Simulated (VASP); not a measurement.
# Al2B2N (I4/mmm) in VASP: a series of runs, part 2 of 2

VASP 6.6.1. The steps go on from the part before.

## 4. Single point, PBE, collinear spin, ferromagnetic start

This run uses another cell than the first one, of 15.13 Å³/atom.

Contents of INCAR:

```
SYSTEM = Al2B2N
PREC = Accurate ; ENCUT = 520
EDIFF = 1E-6 ; ISMEAR = 0
SIGMA = 0.1 ; LREAL = .False.
LASPH = .True. ; NELM = 150
ALGO = Normal ; ISIF = 2
LWAVE = .False. ; LCHARG = .False.
ISPIN = 2 ; MAGMOM = 0 0 0 0 1
LORBIT = 11 ; GGA = PE
NBANDS = 20
```

Contents of KPOINTS:

```
Automatic mesh
0
Gamma
  6 6 6
  0 0 0
```

Contents of POSCAR:

```
Al2B2N
1.0
   -1.9312647984      1.9312647984      5.0713618631
    1.9312647984     -1.9312647984      5.0713618631
    1.9312647984      1.9312647984     -5.0713618631
Al B N
2 2 1
Direct
    0.7500000000      0.2500000000      0.5000000000
    0.2500000000      0.7500000000      0.5000000000
    0.3659465486      0.3659465486      0.0000000000
    0.6340534514      0.6340534514      0.0000000000
    0.5000000000      0.5000000000      0.0000000000
```

Command:

```bash
$ cat potpaw_PBE.64/Al/POTCAR potpaw_PBE.64/B/POTCAR potpaw_PBE.64/N/POTCAR > POTCAR
$ mpirun -np 1 vasp_std > vasp.out
```

Run time: 2.1 min. Hardware: 1 thread of AMD EPYC 9R45 (Zen 5), shared host; peak memory 0.37 GiB.

The run converged. Its results:

```
Free energy                                           : -28.7918 eV
Pressure                                              : -0.1 GPa
Net moment                                            : 0.00 μB per cell
Valence electrons inside the program's atomic spheres : Al 0.80; B 2.04; N 3.86
```

Levels at points of the mesh, in eV from the Fermi level:
Spin up:
| k point | band 6 | band 7 | band 8 | band 9 | band 10 | band 11 |
| --- | --- | --- | --- | --- | --- | --- |
| (0.00, 0.00, 0.00) | -3.66 | -2.68 | -2.68 | 0.56 | 1.70 | 3.32 |
| (0.50, 0.00, 0.00) | -4.22 | -2.64 | -1.05 | 0.20 | 1.01 | 2.48 |
| (0.50, 0.50, 0.00) | -5.60 | -5.12 | -2.00 | -1.46 | 1.72 | 2.04 |
| (0.50, 0.50, 0.50) | -4.72 | -0.36 | -0.36 | -0.22 | 0.51 | 0.51 |
Spin down:
```tsv
k point	band 4	band 5	band 6	band 7	band 8	band 9	band 10	band 11	band 12	band 13
(0.00, 0.00, 0.00)	-4.12	-4.12	-3.66	-2.68	-2.68	0.56	1.70	3.32	3.69	3.69
(0.50, 0.00, 0.00)	-7.40	-4.82	-4.22	-2.64	-1.05	0.20	1.01	2.48	2.97	5.46
(0.50, 0.50, 0.00)	-6.55	-5.76	-5.60	-5.12	-2.00	-1.46	1.72	2.04	2.73	7.09
(0.50, 0.50, 0.50)	-4.81	-4.72	-4.72	-0.36	-0.36	-0.22	0.51	0.51	1.34	5.57
```

## 5. Single point, PBE

This run uses another cell than the first one, of 15.16 Å³/atom.

Contents of INCAR:

```
  ALGO = Normal
  EDIFF = 1E-6
  ENCUT = 520
  GGA = PE
  ISIF = 2
  ISMEAR = 0
  LASPH = True
  LCHARG = False
  LREAL = False
  LWAVE = False
  NBANDS = 16
  NELM = 80
  PREC = Accurate
  SIGMA = 0.1
```

Contents of KPOINTS:

```
k-points
0
Gamma
  14 14 14
```

Contents of POSCAR:

```
Al2B2N
1.0
   -1.9287360436      1.9287360436      5.0945468874
    1.9287360436     -1.9287360436      5.0945468874
    1.9287360436      1.9287360436     -5.0945468874
Al B N
2 2 1
Direct
    0.7500000000      0.2500000000      0.5000000000
    0.2500000000      0.7500000000      0.5000000000
    0.3665976077      0.3665976077      0.0000000000
    0.6334023923      0.6334023923      0.0000000000
    0.5000000000      0.5000000000      0.0000000000
```

Command:

```bash
$ cat potpaw_PBE.64/Al/POTCAR potpaw_PBE.64/B/POTCAR potpaw_PBE.64/N/POTCAR > POTCAR
$ mpirun -np 1 vasp_std > vasp.out
```

Wall time 6.3 min (1 thread of AMD EPYC 9R45 (Zen 5), shared host); peak memory 0.47 GiB.

The run converged. Its results:

| Quantity | Value |
| --- | --- |
| Free energy | -28.8098 eV |
| Pressure | -0.1 GPa |
| Band gap on the k mesh | zero (an odd number of electrons rules out a gap without spin polarisation) |

Forces in eV/Å, atoms in the order of the input:
```
Al   0.000  0.000  0.000
Al   0.000  0.000  0.000
B    0.000  0.000 -0.002
B    0.000  0.000  0.002
N    0.000  0.000  0.000
```

Levels at points of the mesh, in eV from the Fermi level:
```tsv
k point	band 5	band 6	band 7	band 8	band 9	band 10	band 11	band 12
(0.00, 0.00, 0.00)	-4.08	-3.68	-2.64	-2.64	0.58	1.74	3.36	3.71
(0.50, 0.00, 0.00)	-4.81	-4.18	-2.66	-1.01	0.18	1.04	2.53	3.01
(0.50, 0.50, 0.00)	-5.75	-5.57	-5.09	-1.99	-1.46	1.70	2.03	2.68
(0.50, 0.50, 0.50)	-4.67	-4.67	-0.33	-0.33	-0.18	0.53	0.53	1.39
```

Caveat: an odd number of electrons without spin polarisation forces a metal; a magnetic or distorted state may lie lower.

## 6. Relaxation of cell and atoms, PBE

This run uses another cell than the first one, of 15.13 Å³/atom.

Contents of INCAR:

```
ALGO     = Normal         # electronic algorithm
EDIFF    = 1E-6           # SCF threshold, eV
EDIFFG   = -0.01          # ionic threshold
ENCUT    = 600            # plane-wave cutoff, eV
GGA      = PE             # functional
IBRION   = 2              # ionic algorithm
ISIF     = 3              # what is computed and relaxed
ISMEAR   = 0              # smearing method
LASPH    = True           # aspherical terms in the spheres
LCHARG   = False          # write CHGCAR
LREAL    = False          # projectors in reciprocal space
LWAVE    = False          # write WAVECAR
NELM     = 60             # most SCF steps
NSW      = 100            # ionic steps
PREC     = Accurate       # precision mode
SIGMA    = 0.1            # smearing width, eV
```

KPOINTS is that of step 5.

Contents of POSCAR:

```
Al2B2N
1.0
   -1.9312647984      1.9312647984      5.0713618631
    1.9312647984     -1.9312647984      5.0713618631
    1.9312647984      1.9312647984     -5.0713618631
Al B N
2 2 1
Direct
    0.7500000000      0.2500000000      0.5000000000
    0.2500000000      0.7500000000      0.5000000000
    0.3659465486      0.3659465486      0.0000000000
    0.6340534514      0.6340534514      0.0000000000
    0.5000000000      0.5000000000      0.0000000000
```

Potentials or basis: VASP PAW PBE potentials, release 64 (Al, B, N).

Command:

```bash
$ cat potpaw_PBE.64/Al/POTCAR potpaw_PBE.64/B/POTCAR potpaw_PBE.64/N/POTCAR > POTCAR
$ mpirun -np 1 vasp_std > vasp.out
```

OUTCAR:

```text
EDIFF = 1E-6
   EDIFFG = -0.01
   ENCUT = 600
   GGA = PE
   IBRION = 2
   ISIF = 3
   ISMEAR = 0
   LASPH = True
   LREAL = False
   NELM = 60
   NSW = 100
   PREC = Accurate

 ion  position               nearest neighbor table
   1  0.750  0.250  0.500-   3 2.26   4 2.26   3 2.26   4 2.26   2 2.73   2 2.73   2 2.73   2 2.73

   2  0.250  0.750  0.500-   3 2.26   4 2.26   3 2.26   4 2.26   1 2.73   1 2.73   1 2.73   1 2.73

   3  0.366  0.366  0.000-   5 1.36   2 2.26   1 2.26   2 2.26   1 2.26
   4  0.634  0.634  0.000-   5 1.36   1 2.26   2 2.26   1 2.26   2 2.26
   5  0.500  0.500  0.000-   3 1.36   4 1.36

  LATTYP: Found a body centered tetragonal cell.
 ALAT       =     3.8625295968
 C/A-ratio  =     2.6259277688

  Lattice vectors:

 A1 = (  -1.9312647984,   1.9312647984,   5.0713618631)
 A2 = (   1.9312647984,  -1.9312647984,   5.0713618631)
 A3 = (   1.9312647984,   1.9312647984,  -5.0713618631)

Analysis of symmetry for initial positions (statically):
=====================================================================
 Subroutine PRICEL returns:
 Original cell was already a primitive cell.

 Routine SETGRP: Setting up the symmetry group for a
 body centered tetragonal supercell.

 Subroutine GETGRP returns: Found 16 space group operations
 (whereof 16 operations were pure point group operations)
 out of a pool of 16 trial point group operations.

The static configuration has the point symmetry D_4h.

[... 439 lines left out ...]
--------------------------------------- Ionic step        8  -------------------------------------------

 number of electron      17.0000000 magnetization

 Free energy of the ion-electron system (eV)
  ---------------------------------------------------
  ext. energy  EPLUGINS =         0.00000000
  ---------------------------------------------------
  free energy    TOTEN  =       -28.81303380 eV

  energy without entropy =      -28.80257411  energy(sigma->0) =      -28.80780396

 E-fermi :   4.1312     XC(G=0):  -8.8846

 val. band max:        4.1293520800   @ k =   0.5000   0.5000   0.3571
 cond. band min:       4.1324329096   @ k =  -0.3571  -0.3571   0.1429
 fundamental gap:      0.0030808295
 Fermi energy:         4.1311540938

 k-point     1 :       0.0000    0.0000    0.0000
  band No.  band energies     occupation
      1     -12.5975      2.00000
      2      -6.0573      2.00000
      3      -5.5230      2.00000
      4       0.0461      2.00000
      5       0.0461      2.00000
      6       0.4447      2.00000
      7       1.4834      2.00000
      8       1.4834      2.00000
      9       4.7037      0.00000
     10       5.8754      0.00000
     11       7.4875      0.00000
     12       7.8408      0.00000
[... 331 lines left out ...]
 k-point    24 :       0.2857    0.1429   -0.0000
  band No.  band energies     occupation
      1     -12.5018      2.00000
      2      -6.1147      2.00000
      3      -4.3871      2.00000
      4      -1.7871      2.00000
      5      -0.5419      2.00000
      6      -0.3425      2.00000
      7       1.1426      2.00000
      8       2.1030      2.00000
      9       4.7584      0.00000
     10       5.5895      0.00000
     11       6.7769      0.00000
     12       8.4076      0.00000

 [... further k-points ...]
[... 5 lines left out ...]
  --------------------------------------------------------------------------------------
  -------------------------------------------------------------------------------------
  Total        0.0102925      0.0102925      0.0064829      0.0000000      0.0000000      0.0000000
  in kB        0.2178523      0.2178523      0.1372177      0.0000000      0.0000000      0.0000000
  external PRESSURE =       0.1909741 kB  Pullay stress =       0.0000000 kB
[... 20 lines left out ...]
  FREE ENERGIE OF THE ION-ELECTRON SYSTEM (eV)
  ---------------------------------------------------
  free  energy   TOTEN  =       -28.8130338027 eV

  energy  without entropy=      -28.8025741116  energy(sigma->0) =      -28.80780396

 reached required accuracy - stopping structural energy minimisation
```

OSZICAR:

```text
N       E                     dE             d eps       ncg     rms          rms(c)
DAV:   1     0.618927994576E+02    0.61893E+02   -0.75325E+03  5856   0.129E+03
DAV:   2    -0.249964026316E+02   -0.86889E+02   -0.81629E+02  8220   0.213E+02
DAV:   3    -0.320200707830E+02   -0.70237E+01   -0.68527E+01  7272   0.670E+01
[... 50 lines left out ...]
       N       E                     dE             d eps       ncg     rms          rms(c)
DAV:   1    -0.288131298111E+02   -0.13256E-03   -0.21988E-03  5856   0.442E-01    0.532E-02
DAV:   2    -0.288130410148E+02    0.88796E-04   -0.33773E-04  6836   0.220E-01    0.213E-02
DAV:   3    -0.288130347848E+02    0.62299E-05   -0.42626E-05  6136   0.650E-02    0.987E-03
DAV:   4    -0.288130338027E+02    0.98219E-06   -0.93374E-06  6804   0.239E-02
   8 F= -.28813034E+02 E0= -.28807804E+02  d E =-.793414E-05
```

CONTCAR:

```text
Al2B2N
   1.00000000000000
    -1.9277577636167980    1.9277577636167980    5.0921876011017693
     1.9277577636167980   -1.9277577636167980    5.0921876011017693
     1.9277577636167980    1.9277577636167980   -5.0921876011017693
  Al              B               N
     2     2     1
Direct
     0.7500000000000000    0.2500000000000000    0.5000000000000000
     0.2500000000000000    0.7500000000000000    0.5000000000000000
     0.3665536058112654    0.3665536058112654    0.0000000000000000
     0.6334463941887347    0.6334463941887347    0.0000000000000000
     0.5000000000000000    0.5000000000000000    0.0000000000000000

  0.00000000E+00  0.00000000E+00  0.00000000E+00
  0.00000000E+00  0.00000000E+00  0.00000000E+00
  0.00000000E+00  0.00000000E+00  0.00000000E+00
  0.00000000E+00  0.00000000E+00  0.00000000E+00
  0.00000000E+00  0.00000000E+00  0.00000000E+00
```

Wall time 14 min (1 thread of AMD EPYC 9R45 (Zen 5), shared host); peak memory 0.52 GiB.

What came out:

```
Free energy                           : -28.8130 eV
Relaxed volume                        : 15.14 Å³/atom
Relaxed cell                          : a = 5.776 Å, b = 5.776 Å, c = 5.776 Å, α = 141.01°, β = 141.01°, γ = 56.33°
Space group after relaxing (to 0.1 Å) : I4/mmm (No. 139)
Energy gained by relaxing             : 0.2 meV/atom
Ionic steps                           : 8
Pressure after relaxing               : 0.0 GPa
Band gap on the k mesh                : zero (an odd number of electrons rules out a gap without spin polarisation)
```

The path:
| step | energy change (eV) | largest force (eV/Å) | pressure (GPa) | volume (Å³) |
| --- | --- | --- | --- | --- |
| 1 | 0.0000 | 0.0556 | 0.06 | 75.66 |
| 2 | -0.0006 | 0.0322 | -0.01 | 75.72 |
| 3 | -0.0008 | 0.0022 | -0.11 | 75.80 |
| 4 | -0.0008 | 0.0011 | -0.10 | 75.79 |
| 5 | -0.0008 | 0.0260 | 0.06 | 75.67 |
| 6 | -0.0008 | 0.0155 | 0.01 | 75.71 |
| 7 | -0.0008 | 0.0333 | 0.00 | 75.65 |
| 8 | -0.0008 | 0.0004 | 0.02 | 75.70 |

Final structure:
```yaml
crystal:
  lattice:
    - [-1.92776, 1.92776, 5.09219]
    - [1.92776, -1.92776, 5.09219]
    - [1.92776, 1.92776, -5.09219]
  atoms:
    - { symbol: Al, position: [0.75000, 0.25000, 0.50000] }
    - { symbol: Al, position: [0.25000, 0.75000, 0.50000] }
    - { symbol: B, position: [0.36655, 0.36655, 0.00000] }
    - { symbol: B, position: [0.63345, 0.63345, 0.00000] }
    - { symbol: N, position: [0.50000, 0.50000, 0.00000] }
```

Caveat: an odd number of electrons without spin polarisation forces a metal; a magnetic or distorted state may lie lower.

## 7. Overview

| task | spin | cell | k mesh | cutoff (eV) | gap on the mesh (eV) | pressure (GPa) | moment (μB) | relaxed volume (Å³/atom) | largest force (eV/Å) |
| --- | --- | --- | --- | --- | --- | --- | --- | --- | --- |
| relaxation of cell and atoms | off | relaxed from a = 4.457 Å, angles 116.6, 116.6, 96.1°, 5 atoms, atomic positions A | 6 × 6 × 6 | 600 | none | 0.2 | - | 12.22 | 0.03 |
| single point | collinear, ferromagnetic start | a = 4.457 Å, angles 116.6, 116.6, 96.1°, 5 atoms, atomic positions A | 6 × 6 × 6 | 520 | none | -20.4 | 0.00 | - | 0.09 |
| single point | collinear, ferromagnetic start | a = 5.760 Å, angles 140.8, 140.8, 56.6°, 5 atoms, atomic positions B | 6 × 6 × 6 | 520 | none | -0.1 | 0.00 | - | - |
| single point | off | a = 5.779 Å, angles 141.0, 141.0, 56.3°, 5 atoms, atomic positions C | 14 × 14 × 14 | 520 | none | -0.1 | - | - | - |
| relaxation of cell and atoms | off | relaxed from a = 5.760 Å, angles 140.8, 140.8, 56.6°, 5 atoms, atomic positions B | 14 × 14 × 14 | 600 | none | 0.0 | - | 15.14 | - |

Alike in all rows: level PBE; potentials or basis VASP PAW PBE potentials, release 64 (Al, B, N); smearing gaussian 0.1 eV.

Caveats: an odd number of electrons without spin polarisation forces a metal (at least some runs); a magnetic or distorted state may lie lower (at least some runs); the stress differs along the axes, from -30 to -16 GPa (at least some runs).

Total energies depend on the potentials used, so only differences within one code and one set of settings carry meaning.

The gap in the log of VASP goes by the Fermi energy; the results here count the filled bands.